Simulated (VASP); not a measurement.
# SnSe2 (P1) in VASP: single point with PBE

Aim: the single point of SnSe2 with PBE.

Everything below comes from runs of VASP 6.6.1. Logs are shortened: lines on timing, memory, paths and dates and some standing lists are left out, and cuts for length are marked.

## 1. The cell of the first run

The typed cell holds 3 atoms: a = 3.811 Å, b = 3.811 Å, c = 6.137 Å, α = 90.00°, β = 90.00°, γ = 120.00°.

## 2. Single point, PBE (atom 2 (Se) moved by (-0.300, -0.600) A along x and z)

Input file INCAR:

```
SYSTEM = SnSe2
PREC = Accurate
ENCUT = 520
EDIFF = 1E-7
ISMEAR = 0
SIGMA = 0.05
LREAL = .False.
LASPH = .True.
NELM = 100
ALGO = Normal
ISIF = 2
LWAVE = .False.
LCHARG = .False.
GGA = PE
NBANDS = 20
```

Input file KPOINTS:

```
regular mesh
0
Gamma
  12 12 6
  0 0 0
```

Input file POSCAR:

```
SnSe2
1.0
    3.8109987816      0.0000000000      0.0000000000
   -1.9054993908      3.3004217586      0.0000000000
    0.0000000000      0.0000000000      6.1370000000
Sn Se
1 2
Direct
    0.0000000000      0.0000000000      0.0000000000
    0.2546138120      0.6666666667      0.1522323611
    0.6666666667      0.3333333333      0.7500000000
```

Potentials or basis: VASP PAW PBE potentials, release 64 (Sn_d, Se).

Launch:

```
$ cat potpaw_PBE.64/Sn_d/POTCAR potpaw_PBE.64/Se/POTCAR > POTCAR
$ mpirun -np 1 vasp_std > vasp.out
```

OUTCAR:

```text
SYSTEM = SnSe2
   PREC = Accurate
   ENCUT = 520
   EDIFF = 1E-7
   ISMEAR = 0
   LREAL = .False.
   LASPH = .True.
   NELM = 100
   ISIF = 2
   GGA = PE

 ion  position               nearest neighbor table
   1  0.000  0.000  0.000-   2 2.16   2 2.41   2 2.64   3 2.68   3 2.68   3 2.68
   2  0.255  0.667  0.152-   1 2.16   1 2.41   1 2.64
   3  0.667  0.333  0.750-   1 2.68   1 2.68   1 2.68

  LATTYP: Found a hexagonal cell.
 ALAT       =     3.8109987816
 C/A-ratio  =     1.6103390087

  Lattice vectors:

 A1 = (   3.8109987816,   0.0000000000,   0.0000000000)
 A2 = (  -1.9054993908,   3.3004217586,   0.0000000000)
 A3 = (   0.0000000000,   0.0000000000,   6.1370000000)

Analysis of symmetry for initial positions (statically):
=====================================================================
 Subroutine PRICEL returns:
 Original cell was already a primitive cell.

 Routine SETGRP: Setting up the symmetry group for a
 hexagonal supercell.

 Subroutine GETGRP returns: Found  1 space group operations
 (whereof  1 operations were pure point group operations)
 out of a pool of 24 trial point group operations.

The static configuration has the point symmetry C_1 .

Analysis of symmetry for dynamics (positions and initial velocities):
=====================================================================
 Subroutine PRICEL returns:
 Original cell was already a primitive cell.

 Routine SETGRP: Setting up the symmetry group for a
 hexagonal supercell.

 Subroutine GETGRP returns: Found  1 space group operations
 (whereof  1 operations were pure point group operations)
 out of a pool of 24 trial point group operations.

The dynamic configuration has the point symmetry C_1 .

 Subroutine INISYM returns: Found  1 space group operations
 (whereof  1 operations are pure point group operations),
 and found     1 'primitive' translations

----------------------------------------------------------------------------------------

                                     Primitive cell

  volume of cell :      77.1906

  direct lattice vectors                    reciprocal lattice vectors
     3.810998782  0.000000000  0.000000000     0.262398405  0.151495789  0.000000000
    -1.905499391  3.300421759  0.000000000     0.000000000  0.302991579  0.000000000
     0.000000000  0.000000000  6.137000000     0.000000000  0.000000000  0.162946065

  length of vectors
     3.810998782  3.810998782  6.137000000     0.302991579  0.302991579  0.162946065

  position of ions in fractional coordinates (direct lattice)
     0.000000000  0.000000000  0.000000000
     0.254613812  0.666666667  0.152232361
     0.666666667  0.333333333  0.750000000

  ion indices of the primitive-cell ions
   primitive index   ion index
                 1           1
                 2           2
                 3           3

----------------------------------------------------------------------------------------

 KPOINTS: regular mesh

Automatic generation of k-mesh.
 Grid dimensions read from file:
 generate k-points for:   12   12    6

 Generating k-lattice:

  Cartesian coordinates                     Fractional coordinates (reciprocal lattice)
     0.021866534  0.012624649  0.000000000     0.083333333 -0.000000000  0.000000000
     0.000000000  0.025249298  0.000000000     0.000000000  0.083333333  0.000000000
     0.000000000  0.000000000  0.027157677     0.000000000  0.000000000  0.166666667

  Length of vectors
     0.025249298  0.025249298  0.027157677

  Shift w.r.t. Gamma in fractional coordinates (k-lattice)
     0.000000000  0.000000000  0.000000000

 Subroutine IBZKPT returns following result:
 ===========================================

 Found    436 irreducible k-points:

 Following reciprocal coordinates:
            Coordinates               Weight
  0.000000  0.000000  0.000000      1.000000
  0.083333  0.000000  0.000000      2.000000
  0.000000  0.083333  0.000000      2.000000
 -0.083333  0.083333  0.000000      2.000000
  0.166667  0.000000  0.000000      2.000000
  0.000000  0.166667  0.000000      2.000000
[... 16 lines left out ...]
  0.166667  0.083333  0.000000      2.000000
 -0.083333  0.250000  0.000000      2.000000
 [... further k-points ...]
   k-points           NKPTS =    436   k-points in BZ     NKDIM =    436   number of bands    NBANDS=     20
   number of dos      NEDOS =    301   number of ions     NIONS =      3
   total plane-waves  NPLWV =  37632
   dimension x,y,z NGX =    28 NGY =   28 NGZ =   48
   dimension x,y,z NGXF=    56 NGYF=   56 NGZF=   96
   ions per type =               1   2
   NGX,Y,Z   is equivalent  to a cutoff of  12.21, 12.21, 13.00 a.u.
   NGXF,Y,Z  is equivalent  to a cutoff of  24.43, 24.43, 26.01 a.u.
 SYSTEM =  SnSe2
   PREC   = accura    normal or accurate (medium, high low for compatibility)
   ISTART =      0    job   : 0-new  1-cont  2-samecut
   ICHARG =      2    charge: 1-file 2-atom 10-const
   ISPIN  =      1    spin polarized calculation?
   LNONCOLLINEAR =      F non collinear calculations
   LSORBIT =      F    spin-orbit coupling
   LASPH  =      T    aspherical Exc in radial PAW
   ENCUT  =  520.0 eV  38.22 Ry    6.18 a.u.   7.09  7.09 11.41*2*pi/ulx,y,z
   NELM   =    100;   NELMIN=  2; NELMDL= -5     # of ELM steps
   EDIFF  = 0.1E-06   stopping-criterion for ELM
   LREAL  =      F    real-space projection
   EDIFFG = 0.1E-05   stopping-criterion for IOM
   NSW    =      0    number of steps for IOM
   IBRION =     -1    ionic relax: 0-MD 1-quasi-New 2-CG
   NFREE  =      0    steps in history (QN), initial steepest desc. (CG)
   ISIF   =      2    stress and relaxation
   ISYM   =      2    0-nonsym 1-usesym 2-fastsym
   POTIM  = 0.5000    time-step for ionic-motion
   TEBEG  =    0.0;   TEEND  =   0.0 temperature during run
   PSTRESS=    0.0 pullay stress
   NELECT =      26.0000    total number of electrons
   NUPDOWN=      -1.0000    fix difference up-down
   EMIN   =  10.00;   EMAX   =-10.00  energy-range for DOS
   EFERMI =   0.00;   METHOD = LEGACY
   ISMEAR =     0;   SIGMA  =   0.05  broadening in eV -4-tet -1-fermi 0-gaus
   EFERMI_NEDOS =   21; number of points for ismear=-14 and -15
   IALGO  =     38    algorithm
   IMIX   =      4    mixing-type and parameters
     AMIX     =   0.40;   BMIX     =  1.00
     AMIX_MAG =   1.60;   BMIX_MAG =  1.00
  volume/ion in A,a.u.               =      25.73       173.64
  Fermi-wavevector in a.u.,A,eV,Ry     =   1.139054  2.152501 17.652812  1.297445
  Thomas-Fermi vector in A             =   2.275758
   LORBIT       =      0    0 simple, 1 ext, 2 COOP (PROOUT), +10 PAW based schemes
   GGA     = PE    functional components
   LHFCALC =     F    Hartree Fock is set to
   AEXX    =    0.0000 exact exchange contribution
   IVDW    =     0    specifies the selected vdW correction
   LEPSILON=     F    determine dielectric tensor
   LRPA    =     F    only Hartree local field effects (RPA)
 non-spin polarized calculation
 Gauss-broadening in eV      SIGMA  =   0.05
  energy-cutoff  :      520.00
  volume of cell :       77.19
 maximum number of plane-waves:      2109
   NGX = 15   NGY = 15   NGZ = 23

 number of electron      26.0000005 magnetization

 Free energy of the ion-electron system (eV)
  ---------------------------------------------------
  ext. energy  EPLUGINS =         0.00000000
  ---------------------------------------------------
  free energy    TOTEN  =        -8.75776878 eV

  energy without entropy =       -8.75776878  energy(sigma->0) =       -8.75776878

 E-fermi :   4.6518     XC(G=0):  -9.1864

 val. band max:        4.4678312019   @ k =   0.0833   0.0833   0.0000
 cond. band min:       4.8249388396   @ k =   0.5000  -0.0000   0.0000
 fundamental gap:      0.3571076376
 Fermi energy:         4.6517790580

 k-point     1 :       0.0000    0.0000    0.0000
  band No.  band energies     occupation
      1     -17.8808      2.00000
      2     -17.6786      2.00000
      3     -17.5879      2.00000
      4     -17.5412      2.00000
      5     -17.5264      2.00000
      6     -11.3676      2.00000
[... 12 lines left out ...]
     19      12.5191      0.00000
     20      13.3406      0.00000

 k-point     2 :       0.0833    0.0000    0.0000
  band No.  band energies     occupation
      1     -17.8823      2.00000
      2     -17.6799      2.00000
      3     -17.5845      2.00000
      4     -17.5437      2.00000
      5     -17.5246      2.00000
      6     -11.2935      2.00000
[... 12 lines left out ...]
     19      12.4060      0.00000
     20      12.7779      0.00000

 k-point     3 :       0.0000    0.0833    0.0000
  band No.  band energies     occupation
      1     -17.8815      2.00000
      2     -17.6763      2.00000
      3     -17.5874      2.00000
      4     -17.5434      2.00000
      5     -17.5246      2.00000
      6     -11.2918      2.00000
[... 12 lines left out ...]
     19      11.9972      0.00000
     20      13.3118      0.00000

 k-point     4 :      -0.0833    0.0833    0.0000
  band No.  band energies     occupation
      1     -17.8848      2.00000
      2     -17.6728      2.00000
      3     -17.5849      2.00000
      4     -17.5420      2.00000
      5     -17.5279      2.00000
      6     -11.2916      2.00000
[... 12 lines left out ...]
     19      12.1507      0.00000
     20      13.3944      0.00000

 k-point     5 :       0.1667    0.0000    0.0000
  band No.  band energies     occupation
      1     -17.8871      2.00000
      2     -17.6831      2.00000
      3     -17.5758      2.00000
      4     -17.5505      2.00000
      5     -17.5192      2.00000
      6     -11.0759      2.00000
[... 12 lines left out ...]
     19      12.2853      0.00000
     20      12.9373      0.00000

 k-point     6 :       0.0000    0.1667    0.0000
  band No.  band energies     occupation
      1     -17.8849      2.00000
      2     -17.6696      2.00000
      3     -17.5858      2.00000
      4     -17.5490      2.00000
      5     -17.5193      2.00000
      6     -11.0680      2.00000
[... 12 lines left out ...]
     19      12.2066      0.00000
     20      13.0721      0.00000

 k-point     7 :      -0.1667    0.1667    0.0000
  band No.  band energies     occupation
      1     -17.8968      2.00000
      2     -17.6566      2.00000
      3     -17.5763      2.00000
      4     -17.5444      2.00000
      5     -17.5318      2.00000
      6     -11.0667      2.00000
[... 12 lines left out ...]
     19      12.7040      0.00000
     20      13.0507      0.00000
[... 277 lines left out ...]
 k-point    20 :       0.0833    0.0833    0.0000
  band No.  band energies     occupation
      1     -17.8811      2.00000
      2     -17.6824      2.00000
      3     -17.5834      2.00000
      4     -17.5492      2.00000
      5     -17.5182      2.00000
      6     -11.1458      2.00000
[... 12 lines left out ...]
     19      12.0186      0.00000
     20      13.1482      0.00000

 k-point    21 :      -0.0833    0.1667    0.0000
  band No.  band energies     occupation
      1     -17.8896      2.00000
      2     -17.6611      2.00000
      3     -17.5843      2.00000
      4     -17.5447      2.00000
      5     -17.5272      2.00000
      6     -11.1398      2.00000
[... 12 lines left out ...]
     19      12.3467      0.00000
     20      13.0881      0.00000

 k-point    22 :      -0.1667    0.0833    0.0000
  band No.  band energies     occupation
      1     -17.8908      2.00000
      2     -17.6726      2.00000
      3     -17.5761      2.00000
      4     -17.5455      2.00000
      5     -17.5272      2.00000
      6     -11.1451      2.00000
[... 12 lines left out ...]
     19      12.4857      0.00000
     20      13.0399      0.00000

 k-point    23 :       0.1667    0.0833    0.0000
  band No.  band energies     occupation
      1     -17.8850      2.00000
      2     -17.6883      2.00000
      3     -17.5755      2.00000
      4     -17.5572      2.00000
      5     -17.5094      2.00000
      6     -10.8633      2.00000
[... 12 lines left out ...]
     19      12.3448      0.00000
     20      13.1997      0.00000

 k-point    24 :      -0.0833    0.2500    0.0000
  band No.  band energies     occupation
      1     -17.8977      2.00000
      2     -17.6478      2.00000
      3     -17.5826      2.00000
      4     -17.5501      2.00000
      5     -17.5221      2.00000
      6     -10.8454      2.00000
[... 12 lines left out ...]
     19      12.3108      0.00000
     20      13.0500      0.00000

 [... further k-points ...]
[... 5 lines left out ...]
  --------------------------------------------------------------------------------------
  -------------------------------------------------------------------------------------
  Total       14.1910822     13.8318742     10.1274423     -4.9543197     -1.3479917      6.0053955
  in kB      294.5518279    287.0960647    210.2064249   -102.8324615    -27.9790806    124.6487201
  external PRESSURE =     263.9514392 kB  Pullay stress =       0.0000000 kB

 VOLUME and BASIS-vectors are now :
 -----------------------------------------------------------------------------
  energy-cutoff  :      520.00
  volume of cell :       77.19
      direct lattice vectors                 reciprocal lattice vectors
     3.810998782  0.000000000  0.000000000     0.262398405  0.151495789  0.000000000
    -1.905499391  3.300421759  0.000000000     0.000000000  0.302991579  0.000000000
     0.000000000  0.000000000  6.137000000     0.000000000  0.000000000  0.162946065

 POSITION                                       TOTAL-FORCE (eV/Angst)
 -----------------------------------------------------------------------------------
      0.00000      0.00000      0.00000        -4.978459      2.024098     -5.916012
     -0.30000      2.20028      0.93425         5.557933     -1.804333      7.736610
      1.90550      1.10014      4.60275        -0.579474     -0.219765     -1.820598
 -----------------------------------------------------------------------------------
    total drift:                               -0.000055      0.000132      0.000065

  FREE ENERGIE OF THE ION-ELECTRON SYSTEM (eV)
  ---------------------------------------------------
  free  energy   TOTEN  =        -8.7577687771 eV

  energy  without entropy=       -8.7577687767  energy(sigma->0) =       -8.75776878
```

It took 8.8 min on 1 thread of Intel Xeon 6975P-C (Granite Rapids), shared host; peak memory 0.69 GiB.

Results:

```
Free energy            : -8.7578 eV
Pressure               : 26.4 GPa
Largest force          : 9.695 eV/Å
Band gap on the k mesh : 0.36 eV (least direct gap 0.92 eV)
```

Forces on the atoms (eV/Å):
```
Sn  -4.978  2.024 -5.916
Se   5.558 -1.804  7.737
Se  -0.579 -0.220 -1.821
```

Levels at points of the mesh, in eV from the valence-band top:
| k point | band 9 | band 10 | band 11 | band 12 | band 13 | band 14 | band 15 | band 16 | band 17 | band 18 |
| --- | --- | --- | --- | --- | --- | --- | --- | --- | --- | --- |
| (0.00, 0.00, 0.00) | -3.48 | -1.97 | -0.72 | -0.55 | -0.44 | 0.60 | 2.74 | 3.15 | 5.03 | 6.75 |
| (0.50, 0.00, 0.00) | -5.42 | -4.87 | -2.05 | -1.42 | -0.56 | 0.36 | 3.42 | 6.71 | 6.91 | 8.41 |
| (0.00, 0.50, 0.00) | -5.15 | -4.43 | -2.51 | -1.37 | -0.39 | 0.88 | 3.23 | 6.31 | 7.06 | 8.89 |
| (0.50, 0.50, 0.00) | -4.83 | -4.44 | -3.07 | -0.85 | -0.28 | 1.06 | 3.53 | 5.82 | 6.78 | 8.61 |
| (0.00, 0.00, 0.50) | -3.48 | -1.95 | -1.57 | -0.71 | -0.46 | 0.70 | 2.94 | 3.07 | 4.83 | 7.06 |
| (0.50, 0.00, 0.50) | -5.62 | -4.85 | -1.58 | -1.34 | -0.52 | 0.63 | 3.42 | 5.74 | 6.41 | 7.53 |
| (0.00, 0.50, 0.50) | -5.34 | -4.39 | -1.99 | -1.60 | -0.28 | 1.17 | 3.35 | 6.08 | 6.26 | 7.93 |
| (0.50, 0.50, 0.50) | -5.01 | -4.40 | -2.59 | -1.25 | -0.44 | 1.67 | 3.92 | 6.08 | 6.33 | 7.47 |

Caveat: the cell differs from its parent crystal (atom 2 (Se) moved by (-0.300, -0.600) A along x and z); the stress differs along the axes, from 21 to 29 GPa; semilocal functionals underestimate gaps, and a narrow one can read as zero; spin-orbit coupling is left out, which moves the levels of the heavy elements; forces of over 1 eV/Å act on the atoms, so gaps and moduli don't describe the material at rest.
